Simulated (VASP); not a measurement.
AlP: single point with PBE-based screened hybrid with 35 % exact exchange

AlP:

```xyz
2
Lattice="0.0000 2.7393 2.7393 2.7393 0.0000 2.7393 2.7393 2.7393 0.0000" Properties=species:S:1:pos:R:3 pbc="T T T"
Al    0.0000    0.0000    0.0000
P     1.3696    1.3696    1.3696
```

* Program: VASP 6.6.1
* Task: single point
* Functional: PBE-based screened hybrid with 35 % exact exchange
* Potentials or basis: VASP PAW PBE potentials, release 64 (Al, P)
* Cutoff: 400 eV
* k mesh: 4 × 4 × 4
* Occupations: gaussian, width 0.01 eV
* Spin: no spin polarisation
* Dipole correction: no
* Grid for exact exchange (PRECFOCK): Normal
* Share of exact exchange: 0.35
* Further INCAR settings: ALGO = Normal; EDIFF = 1e-06; NBANDS = 11
* Screening parameter: 0.1 1/Å

- Pressure: -1.0 GPa
- Band gap on the k mesh: 3.06 eV (least direct gap 5.03 eV)

Levels at points of the mesh, in eV from the valence-band top:
```csv
k point,band 1,band 2,band 3,band 4,band 5,band 6,band 7,band 8
"(0.00, 0.00, 0.00)",-13.25,0.00,0.00,0.00,5.03,6.37,6.37,6.37
"(0.50, 0.00, 0.00)",-11.33,-6.33,-0.87,-0.87,4.47,6.64,6.64,10.19
"(0.50, 0.50, 0.00)",-10.57,-6.09,-2.40,-2.40,3.06,4.05,13.49,13.49
```

Run time: 74 s on 1 thread of Intel(R) Xeon(R) Platinum 8259CL CPU @ 2.50GHz (Skylake/Cascade Lake) (shared host), peak memory 0.25 GiB.

Caveat: the k points lie up to 0.50 Å⁻¹ apart; the PAW data sets were made with another functional, which shifts forces and pressure a little. A k mesh can miss the band edges.
